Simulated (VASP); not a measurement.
# Sn3Te2O (P-62m) in VASP: single point with PBE

Aim: the single point of Sn3Te2O with PBE.

Everything below comes from runs of VASP 6.6.1. Logs are shortened: lines on timing, memory, paths and dates and some standing lists are left out, and cuts for length are marked.

**1. The cell of the first run**

The structure is hexagonal, space group P-62m (No. 189). Conventional cell: a = 6.935 Å, b = 6.935 Å, c = 4.430 Å, α = 90.00°, β = 90.00°, γ = 120.00°. Within 2.9 Å of Sn (site symmetry m2m) lie 1 O at 2.20 Å. Te (site symmetry -6) has 6 Sn at 3.24 Å and 5 Te at 4.00 to 4.43 Å and 6 O at 4.58 Å within 4.6 Å. O (site symmetry -62m) has 3 Sn at 2.20 Å within 2.9 Å.

**2. Single point, PBE**

INCAR reads:

```
SYSTEM = Sn3Te2O
PREC = Accurate
ENCUT = 600
EDIFF = 1E-6
ISMEAR = 0
SIGMA = 0.15
LREAL = .FALSE.
LASPH = .TRUE.
NELM = 120
ALGO = Normal
ISIF = 2
LWAVE = .FALSE.
LCHARG = .FALSE.
GGA = PE
NBANDS = 39
GGA_COMPAT = .FALSE.
```

KPOINTS reads:

```
regular mesh
0
G
  2 2 3
  0 0 0
```

POSCAR reads:

```
Sn3Te2O
1.0
    6.9350074411      0.0000000000      0.0000000000
   -3.4675037206      6.0058926195      0.0000000000
    0.0000000000      0.0000000000      4.4303094600
Sn Te O
3 2 1
Direct
    0.0000000000      0.3174693128      0.0000000000
    0.3174693128      0.0000000000      0.0000000000
    0.6825306872      0.6825306872      0.0000000000
    0.3333333333      0.6666666667      0.5000000000
    0.6666666667      0.3333333333      0.5000000000
    0.0000000000      0.0000000000      0.0000000000
```

Potentials or basis: VASP PAW PBE potentials, release 64 (Sn_d, Te, O).

On the command line:

```bash
cat potpaw_PBE.64/Sn_d/POTCAR potpaw_PBE.64/Te/POTCAR potpaw_PBE.64/O/POTCAR > POTCAR
mpirun -np 1 vasp_std > vasp.out
```

OUTCAR:

```text
SYSTEM = Sn3Te2O
   PREC = Accurate
   ENCUT = 600
   EDIFF = 1E-6
   ISMEAR = 0
   LREAL = .FALSE.
   LASPH = .TRUE.
   NELM = 120
   ISIF = 2
   GGA = PE

 ion  position               nearest neighbor table
   1  0.000  0.317  0.000-   6 2.20   5 3.24   5 3.24   4 3.24   4 3.24
   2  0.317  0.000  0.000-   6 2.20   4 3.24   4 3.24   5 3.24   5 3.24
   3  0.683  0.683  0.000-   6 2.20   4 3.24   4 3.24   5 3.24   5 3.24
   4  0.333  0.667  0.500-   2 3.24   2 3.24   1 3.24   1 3.24   3 3.24   3 3.24
   5  0.667  0.333  0.500-   1 3.24   1 3.24   2 3.24   2 3.24   3 3.24   3 3.24
   6  0.000  0.000  0.000-   2 2.20   3 2.20   1 2.20

  LATTYP: Found a hexagonal cell.
 ALAT       =     6.9350074411
 C/A-ratio  =     0.6388326902

  Lattice vectors:

 A1 = (   6.9350074411,   0.0000000000,   0.0000000000)
 A2 = (  -3.4675037206,   6.0058926195,   0.0000000000)
 A3 = (   0.0000000000,   0.0000000000,   4.4303094600)

Analysis of symmetry for initial positions (statically):
=====================================================================
 Subroutine PRICEL returns:
 Original cell was already a primitive cell.

 Routine SETGRP: Setting up the symmetry group for a
 hexagonal supercell.

 Subroutine GETGRP returns: Found 12 space group operations
 (whereof 12 operations were pure point group operations)
 out of a pool of 24 trial point group operations.

The static configuration has the point symmetry D_3h.

Analysis of symmetry for dynamics (positions and initial velocities):
=====================================================================
 Subroutine PRICEL returns:
 Original cell was already a primitive cell.

 Routine SETGRP: Setting up the symmetry group for a
 hexagonal supercell.

 Subroutine GETGRP returns: Found 12 space group operations
 (whereof 12 operations were pure point group operations)
 out of a pool of 24 trial point group operations.

The dynamic configuration has the point symmetry D_3h.

 Subroutine INISYM returns: Found 12 space group operations
 (whereof 12 operations are pure point group operations),
 and found     1 'primitive' translations

----------------------------------------------------------------------------------------

                                     Primitive cell

  volume of cell :     184.5264

  direct lattice vectors                    reciprocal lattice vectors
     6.935007441  0.000000000  0.000000000     0.144195952  0.083251572  0.000000000
    -3.467503721  6.005892619  0.000000000     0.000000000  0.166503143  0.000000000
     0.000000000  0.000000000  4.430309460     0.000000000  0.000000000  0.225717867

  length of vectors
     6.935007441  6.935007441  4.430309460     0.166503143  0.166503143  0.225717867

  position of ions in fractional coordinates (direct lattice)
     1.000000000  0.317469313  0.000000000
     0.317469313  0.000000000  0.000000000
     0.682530687  0.682530687  0.000000000
     0.333333333  0.666666667  0.500000000
     0.666666667  0.333333333  0.500000000
     0.000000000  0.000000000  0.000000000

  ion indices of the primitive-cell ions
   primitive index   ion index
                 1           1
                 2           2
                 3           3
                 4           4
                 5           5
                 6           6

----------------------------------------------------------------------------------------

 KPOINTS: regular mesh

Automatic generation of k-mesh.
 Grid dimensions read from file:
 generate k-points for:    2    2    3

 Generating k-lattice:

  Cartesian coordinates                     Fractional coordinates (reciprocal lattice)
     0.072097976  0.041625786  0.000000000     0.500000000 -0.000000000  0.000000000
     0.000000000  0.083251572  0.000000000     0.000000000  0.500000000  0.000000000
     0.000000000  0.000000000  0.075239289     0.000000000  0.000000000  0.333333333

  Length of vectors
     0.083251572  0.083251572  0.075239289

  Shift w.r.t. Gamma in fractional coordinates (k-lattice)
     0.000000000  0.000000000  0.000000000

 Subroutine IBZKPT returns following result:
 ===========================================

 Found      4 irreducible k-points:

 Following reciprocal coordinates:
            Coordinates               Weight
  0.000000  0.000000  0.000000      1.000000
  0.500000  0.000000  0.000000      3.000000
  0.000000  0.000000  0.333333      2.000000
  0.500000  0.000000  0.333333      6.000000
   k-points           NKPTS =      4   k-points in BZ     NKDIM =      4   number of bands    NBANDS=     39
   number of dos      NEDOS =    301   number of ions     NIONS =      6
   total plane-waves  NPLWV = 112896
   dimension x,y,z NGX =    56 NGY =   56 NGZ =   36
   dimension x,y,z NGXF=   112 NGYF=  112 NGZF=   72
   ions per type =               3   2   1
   NGX,Y,Z   is equivalent  to a cutoff of  13.42, 13.42, 13.51 a.u.
   NGXF,Y,Z  is equivalent  to a cutoff of  26.85, 26.85, 27.02 a.u.
 SYSTEM =  Sn3Te2O
   PREC   = accura    normal or accurate (medium, high low for compatibility)
   ISTART =      0    job   : 0-new  1-cont  2-samecut
   ICHARG =      2    charge: 1-file 2-atom 10-const
   ISPIN  =      1    spin polarized calculation?
   LNONCOLLINEAR =      F non collinear calculations
   LSORBIT =      F    spin-orbit coupling
   LASPH  =      T    aspherical Exc in radial PAW
   ENCUT  =  600.0 eV  44.10 Ry    6.64 a.u.  13.85 13.85  8.85*2*pi/ulx,y,z
   NELM   =    120;   NELMIN=  2; NELMDL= -5     # of ELM steps
   EDIFF  = 0.1E-05   stopping-criterion for ELM
   LREAL  =      F    real-space projection
   EDIFFG = 0.1E-04   stopping-criterion for IOM
   NSW    =      0    number of steps for IOM
   IBRION =     -1    ionic relax: 0-MD 1-quasi-New 2-CG
   NFREE  =      0    steps in history (QN), initial steepest desc. (CG)
   ISIF   =      2    stress and relaxation
   ISYM   =      2    0-nonsym 1-usesym 2-fastsym
   POTIM  = 0.5000    time-step for ionic-motion
   TEBEG  =    0.0;   TEEND  =   0.0 temperature during run
   PSTRESS=    0.0 pullay stress
   NELECT =      60.0000    total number of electrons
   NUPDOWN=      -1.0000    fix difference up-down
   EMIN   =  10.00;   EMAX   =-10.00  energy-range for DOS
   EFERMI =   0.00;   METHOD = LEGACY
   ISMEAR =     0;   SIGMA  =   0.15  broadening in eV -4-tet -1-fermi 0-gaus
   EFERMI_NEDOS =   21; number of points for ismear=-14 and -15
   IALGO  =     38    algorithm
   IMIX   =      4    mixing-type and parameters
     AMIX     =   0.40;   BMIX     =  1.00
     AMIX_MAG =   1.60;   BMIX_MAG =  1.00
  volume/ion in A,a.u.               =      30.75       207.54
  Fermi-wavevector in a.u.,A,eV,Ry     =   1.125742  2.127345 17.242611  1.267296
  Thomas-Fermi vector in A             =   2.262421
   LORBIT       =      0    0 simple, 1 ext, 2 COOP (PROOUT), +10 PAW based schemes
   GGA     = PE    functional components
   LHFCALC =     F    Hartree Fock is set to
   AEXX    =    0.0000 exact exchange contribution
   IVDW    =     0    specifies the selected vdW correction
   LEPSILON=     F    determine dielectric tensor
   LRPA    =     F    only Hartree local field effects (RPA)
 non-spin polarized calculation
 Gauss-broadening in eV      SIGMA  =   0.15
  energy-cutoff  :      600.00
  volume of cell :      184.53
 maximum number of plane-waves:      6180
 NGX is ok and might be reduce to    56

 number of electron      59.9999985 magnetization

 Free energy of the ion-electron system (eV)
  ---------------------------------------------------
  ext. energy  EPLUGINS =         0.00000000
  ---------------------------------------------------
  free energy    TOTEN  =       -25.38248410 eV

  energy without entropy =      -25.36453994  energy(sigma->0) =      -25.37351202

 E-fermi :   5.9877     XC(G=0):  -8.9289

 val. band max:        5.8704119537   @ k =   0.0000   0.0000   0.0000
 cond. band min:       6.1700679783   @ k =   0.5000   0.0000   0.3333
 fundamental gap:      0.2996560246
 Fermi energy:         5.9876705435

 k-point     1 :       0.0000    0.0000    0.0000
  band No.  band energies     occupation
      1     -16.5394      2.00000
      2     -16.3316      2.00000
      3     -16.3277      2.00000
      4     -16.3277      2.00000
      5     -16.3262      2.00000
      6     -16.3232      2.00000
[... 31 lines left out ...]
     38       8.9011      0.00000
     39      10.1059      0.00000

 k-point     2 :       0.5000    0.0000    0.0000
  band No.  band energies     occupation
      1     -16.5448      2.00000
      2     -16.3345      2.00000
      3     -16.3337      2.00000
      4     -16.3274      2.00000
      5     -16.3270      2.00000
      6     -16.3244      2.00000
[... 31 lines left out ...]
     38       9.1744      0.00000
     39       9.2587      0.00000

 k-point     3 :       0.0000    0.0000    0.3333
  band No.  band energies     occupation
      1     -16.5373      2.00000
      2     -16.3309      2.00000
      3     -16.3273      2.00000
      4     -16.3260      2.00000
      5     -16.3260      2.00000
      6     -16.3214      2.00000
[... 31 lines left out ...]
     38       9.4886      0.00000
     39       9.9177      0.00000

 k-point     4 :       0.5000    0.0000    0.3333
  band No.  band energies     occupation
      1     -16.5431      2.00000
      2     -16.3318      2.00000
      3     -16.3292      2.00000
      4     -16.3280      2.00000
      5     -16.3272      2.00000
      6     -16.3231      2.00000
[... 31 lines left out ...]
     38       9.4509      0.00000
     39      10.3588      0.00000

------------------------ aborting loop because EDIFF is reached ----------------------------------------

  FORCE on cell =-STRESS in cart. coord.  units (eV):
  Direction    XX          YY          ZZ          XY          YZ          ZX
  --------------------------------------------------------------------------------------
  -------------------------------------------------------------------------------------
  Total        0.0116381      0.0116381     -0.0251688     -0.0000000      0.0000000      0.0000000
  in kB        0.1010499      0.1010499     -0.2185319     -0.0000000      0.0000000      0.0000000
  external PRESSURE =      -0.0054774 kB  Pullay stress =       0.0000000 kB

 VOLUME and BASIS-vectors are now :
 -----------------------------------------------------------------------------
  energy-cutoff  :      600.00
  volume of cell :      184.53
      direct lattice vectors                 reciprocal lattice vectors
     6.935007441  0.000000000  0.000000000     0.144195952  0.083251572  0.000000000
    -3.467503721  6.005892619  0.000000000     0.000000000  0.166503143  0.000000000
     0.000000000  0.000000000  4.430309460     0.000000000  0.000000000  0.225717867

 POSITION                                       TOTAL-FORCE (eV/Angst)
 -----------------------------------------------------------------------------------
     -1.10083      1.90669      0.00000        -0.004081      0.007068      0.000000
      2.20165      0.00000      0.00000         0.008161      0.000000      0.000000
      2.36668      4.09921      0.00000        -0.004081     -0.007068     -0.000000
     -0.00000      4.00393      2.21515        -0.000000      0.000000      0.000000
      3.46750      2.00196      2.21515        -0.000000      0.000000      0.000000
      0.00000      0.00000      0.00000        -0.000000      0.000000      0.000000
 -----------------------------------------------------------------------------------
    total drift:                               -0.000003     -0.000004      0.000001

  FREE ENERGIE OF THE ION-ELECTRON SYSTEM (eV)
  ---------------------------------------------------
  free  energy   TOTEN  =       -25.3824840979 eV

  energy  without entropy=      -25.3645399353  energy(sigma->0) =      -25.37351202
```

Run time: 89 s. Hardware: 1 thread of Intel Xeon 8481C, shared host; peak memory 0.34 GiB.

Results:

```
Free energy            : -25.3825 eV
Pressure               : 0.0 GPa
Largest force          : 0.008 eV/Å
Band gap on the k mesh : 0.30 eV (least direct gap 0.37 eV)
```

Forces in eV/Å, atoms in the order of the input:
```
Sn  -0.004  0.007  0.000
Sn   0.008  0.000  0.000
Sn  -0.004 -0.007  0.000
Te   0.000  0.000  0.000
Te   0.000  0.000  0.000
O    0.000  0.000  0.000
```

Caveat: the k points lie up to 0.52 Å⁻¹ apart; semilocal functionals underestimate gaps, and a narrow one can read as zero; spin-orbit coupling is left out, which moves the levels of the heavy elements. A k mesh can miss the band edges.
